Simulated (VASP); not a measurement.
Set up this calculation in VASP 6.6.1, as the native input.

* Task: single point
* Functional: PBE
* Potentials or basis: VASP PAW PBE potentials, release 64 (Ga_d, N)
* Cutoff: 520 eV
* k mesh: 8 × 5 × 3
* Occupations: gaussian, width 0.05 eV
* Spin: no spin polarisation
* Dipole correction: no
* Further INCAR settings: LREAL = Auto; ALGO = Normal; EDIFF = 1e-06; NBANDS = 86

The structure of GaN lies in POSCAR:

```
GaN
1.0
    1.6092144556     -2.7872411973      0.0000000000
    0.0000000000      0.0000000000     -5.2430304416
    9.6552867333      5.5744823947     -0.8740131746
Ga N
8 8
Direct
    0.5000000000     -0.1380483537      0.8333333333
    1.0000000000     -0.0130233537      0.0833333333
    0.5000000000     -0.0546983537      0.3333333333
    0.0000000000     -0.0963733537      0.5833333333
    1.0000000000      0.3480599797      0.9166666667
    0.5000000000      0.4730849797      0.1666666667
    1.0000000000      0.4314099797      0.4166666667
    0.5000000000      0.3897349797      0.6666666667
    0.5000000000      0.4852150203      0.8333333333
    1.0000000000      0.6102400203      0.0833333333
    0.5000000000      0.5685650203      0.3333333333
    0.0000000000      0.5268900203      0.5833333333
    1.0000000000     -0.0286766463      0.9166666667
    0.5000000000      0.0963483537      0.1666666667
    1.0000000000      0.0546733537      0.4166666667
    0.5000000000      0.0129983537      0.6666666667
```

These files were run (other wordings do the same):

INCAR

```
SYSTEM = GaN
PREC = Accurate
ENCUT = 520
EDIFF = 1E-6
ISMEAR = 0
SIGMA = 0.05
LREAL = Auto
LASPH = .TRUE.
NELM = 80
ALGO = Normal
ISIF = 2
LWAVE = .FALSE.
LCHARG = .FALSE.
GGA = PE
NBANDS = 86
```

KPOINTS

```
regular mesh
0
G
  8 5 3
  0 0 0
```

Potentials or basis: VASP PAW PBE potentials, release 64 (Ga_d, N).

Launch:

```console
$ cat potpaw_PBE.64/Ga_d/POTCAR potpaw_PBE.64/N/POTCAR > POTCAR
$ mpirun -np 1 vasp_std > vasp.out
```

It gave:

The pressure is 1.3 GPa. The largest force is 2.859 eV/Å and the band gap on the k mesh is 0.80 eV, direct.

Caveat: forces of over 1 eV/Å act on the atoms, so gaps and moduli don't describe the material at rest.

Run time: 20 min on 1 thread of Intel(R) Xeon(R) Platinum 8259CL CPU @ 2.50GHz (Skylake/Cascade Lake), with other jobs on the host, peak memory 0.52 GiB.
